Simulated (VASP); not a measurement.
Wanted: the native input for a VASP 6.6.1 run.

```
Task                               : single point
Functional                         : HSE06
Potentials or basis                : VASP PAW PBE potentials, release 64 (Al, Ga_d, N)
Cutoff                             : 520 eV
k mesh                             : 1 × 1 × 1, shifted
Occupations                        : fermi-dirac, width 0.05 eV
Spin                               : no spin polarisation
Dipole correction                  : no
Grid for exact exchange (PRECFOCK) : Fast
Further INCAR settings             : LREAL = Auto; ALGO = Normal; EDIFF = 1e-06; NBANDS = 206; ISYM = -1
Share of exact exchange            : 0.25
Screening parameter                : 0.2079 1/Å
```

The system is Al3GaN4.

```
CELL_PARAMETERS angstrom
8.81420 0.00000 0.00000
0.00000 8.81420 0.00000
0.00000 0.00000 8.81420
ATOMIC_POSITIONS crystal
Al 0.99777 0.99980 0.99834
Al 0.99673 0.99986 0.50133
Al 0.99917 0.49991 0.99825
Al 0.99773 0.49986 0.50150
Al 0.50170 0.99988 0.99965
Al 0.50291 0.99994 0.50016
Al 0.24974 0.25080 0.99886
Al 0.24963 0.74932 0.99908
Al 0.74977 0.24906 0.99907
Al 0.74976 0.24930 0.50076
Al 0.74984 0.75048 0.99890
Al 0.74982 0.75071 0.50067
Al 0.24974 0.49982 0.24835
Al 0.24835 0.50000 0.75144
Al 0.74845 0.99987 0.24957
Al 0.74982 0.99987 0.75011
Al 0.74985 0.49987 0.24950
Al 0.75114 0.49993 0.75026
Al 0.99786 0.25057 0.75091
Al 0.99789 0.74940 0.75067
Al 0.50158 0.24945 0.24871
Al 0.50172 0.24918 0.75070
Al 0.50154 0.75072 0.24906
Al 0.50152 0.75049 0.75115
Ga 0.50048 0.50018 0.99986
Ga 0.50211 0.50021 0.50033
Ga 0.24999 0.25084 0.50100
Ga 0.25001 0.74924 0.50114
Ga 0.25145 0.00016 0.24823
Ga 0.24988 0.00015 0.75200
Ga 0.99801 0.25064 0.24915
Ga 0.99814 0.74916 0.24890
N 0.12414 0.12494 0.11840
N 0.11850 0.12498 0.62564
N 0.12727 0.62185 0.12134
N 0.12117 0.62207 0.62859
N 0.62564 0.12515 0.12454
N 0.62567 0.12519 0.62577
N 0.62880 0.62833 0.12769
N 0.62890 0.62845 0.62905
N 0.37254 0.37168 0.12786
N 0.37591 0.37586 0.63213
N 0.37863 0.87154 0.12078
N 0.38144 0.87573 0.62560
N 0.87119 0.37842 0.12081
N 0.87428 0.37463 0.62540
N 0.87125 0.87839 0.12190
N 0.87449 0.87482 0.62603
N 0.38153 0.12536 0.37569
N 0.37887 0.12843 0.87886
N 0.37560 0.62493 0.36878
N 0.37253 0.62805 0.87161
N 0.87132 0.12204 0.37754
N 0.87434 0.12511 0.87468
N 0.87118 0.62202 0.37842
N 0.87437 0.62517 0.87551
N 0.12428 0.38149 0.37525
N 0.12435 0.37469 0.87500
N 0.12175 0.87837 0.37772
N 0.12122 0.87159 0.87813
N 0.62865 0.37163 0.37201
N 0.62853 0.37263 0.87214
N 0.62555 0.87479 0.37522
N 0.62573 0.87561 0.87509
```

One way to write it, as run:

POSCAR

```
Al3GaN4
1.0
    8.8142010000      0.0000000000      0.0000000000
    0.0000000000      8.8142010000      0.0000000000
    0.0000000000      0.0000000000      8.8142010000
Al Ga N
24 8 32
Direct
    0.9977670000      0.9997960000      0.9983380000
    0.9967260000      0.9998610000      0.5013310000
    0.9991660000      0.4999130000      0.9982480000
    0.9977330000      0.4998620000      0.5015010000
    0.5016990000      0.9998770000      0.9996470000
    0.5029100000      0.9999380000      0.5001610000
    0.2497350000      0.2508000000      0.9988550000
    0.2496350000      0.7493210000      0.9990780000
    0.7497660000      0.2490590000      0.9990660000
    0.7497570000      0.2492980000      0.5007630000
    0.7498350000      0.7504810000      0.9989010000
    0.7498210000      0.7507100000      0.5006660000
    0.2497390000      0.4998190000      0.2483450000
    0.2483470000      0.5000030000      0.7514420000
    0.7484470000      0.9998670000      0.2495730000
    0.7498200000      0.9998660000      0.7501090000
    0.7498510000      0.4998670000      0.2494970000
    0.7511370000      0.4999270000      0.7502600000
    0.9978590000      0.2505720000      0.7509150000
    0.9978850000      0.7494050000      0.7506680000
    0.5015830000      0.2494500000      0.2487120000
    0.5017170000      0.2491770000      0.7506960000
    0.5015380000      0.7507180000      0.2490610000
    0.5015240000      0.7504880000      0.7511460000
    0.5004790000      0.5001790000      0.9998570000
    0.5021110000      0.5002110000      0.5003330000
    0.2499870000      0.2508360000      0.5009970000
    0.2500070000      0.7492390000      0.5011420000
    0.2514470000      0.0001650000      0.2482290000
    0.2498760000      0.0001550000      0.7519980000
    0.9980110000      0.2506400000      0.2491460000
    0.9981420000      0.7491560000      0.2488950000
    0.1241420000      0.1249390000      0.1184000000
    0.1185010000      0.1249800000      0.6256440000
    0.1272680000      0.6218530000      0.1213400000
    0.1211670000      0.6220740000      0.6285890000
    0.6256360000      0.1251490000      0.1245380000
    0.6256700000      0.1251880000      0.6257720000
    0.6287990000      0.6283250000      0.1276910000
    0.6289040000      0.6284550000      0.6290540000
    0.3725410000      0.3716780000      0.1278630000
    0.3759060000      0.3758610000      0.6321320000
    0.3786300000      0.8715430000      0.1207820000
    0.3814380000      0.8757310000      0.6256030000
    0.8711880000      0.3784210000      0.1208120000
    0.8742840000      0.3746280000      0.6253960000
    0.8712480000      0.8783940000      0.1219040000
    0.8744880000      0.8748210000      0.6260340000
    0.3815300000      0.1253620000      0.3756930000
    0.3788730000      0.1284280000      0.8788570000
    0.3755960000      0.6249290000      0.3687850000
    0.3725300000      0.6280480000      0.8716140000
    0.8713210000      0.1220430000      0.3775390000
    0.8743440000      0.1251110000      0.8746780000
    0.8711820000      0.6220220000      0.3784150000
    0.8743710000      0.6251710000      0.8755070000
    0.1242840000      0.3814920000      0.3752460000
    0.1243490000      0.3746940000      0.8750010000
    0.1217470000      0.8783690000      0.3777170000
    0.1212160000      0.8715880000      0.8781260000
    0.6286520000      0.3716340000      0.3720120000
    0.6285310000      0.3726290000      0.8721430000
    0.6255470000      0.8747900000      0.3752170000
    0.6257310000      0.8756130000      0.8750910000
```

INCAR.step1

```
SYSTEM = Al3GaN4
PREC = Accurate
ENCUT = 520
EDIFF = 1E-5
ISMEAR = -1
SIGMA = 0.05
LREAL = Auto
LASPH = .True.
NELM = 120
ALGO = Normal
ISIF = 2
LWAVE = .True.
LCHARG = .False.
GGA = PE
ISYM = -1
NBANDS = 206
GGA_COMPAT = .False.
```

INCAR.step2

```
SYSTEM = Al3GaN4
PREC = Accurate
ENCUT = 520
EDIFF = 1E-6
ISMEAR = -1
SIGMA = 0.05
LREAL = Auto
LASPH = .True.
NELM = 120
ALGO = Normal
ISIF = 2
LWAVE = .False.
LCHARG = .False.
GGA = PE
LHFCALC = .True.
HFSCREEN = 0.2079
PRECFOCK = Fast
ISTART = 1
ISYM = -1
NBANDS = 206
GGA_COMPAT = .False.
```

KPOINTS

```
explicit points
1
Reciprocal
  0.25000000   0.25000000   0.25000000 1
```

Potentials or basis: VASP PAW PBE potentials, release 64 (Al, Ga_d, N).

Command:

```sh
$ cat potpaw_PBE.64/Al/POTCAR potpaw_PBE.64/Ga_d/POTCAR potpaw_PBE.64/N/POTCAR > POTCAR
$ cp INCAR.step1 INCAR
$ mpirun -np 1 vasp_std > vasp.out
$ cp INCAR.step2 INCAR
$ mpirun -np 1 vasp_std > vasp.out
```

Results of the run:

* Pressure: -1.7 GPa
* Largest force: 0.077 eV/Å
* Band gap on the k mesh: 5.50 eV

Caveat: the PAW data sets were made with another functional, which shifts forces and pressure a little; a shifted mesh leaves out Γ, where band edges can lie.

Run time: 26 min on 1 thread of Intel(R) Xeon(R) 6975P-C (Granite Rapids), on a shared host, peak memory 1 GiB.
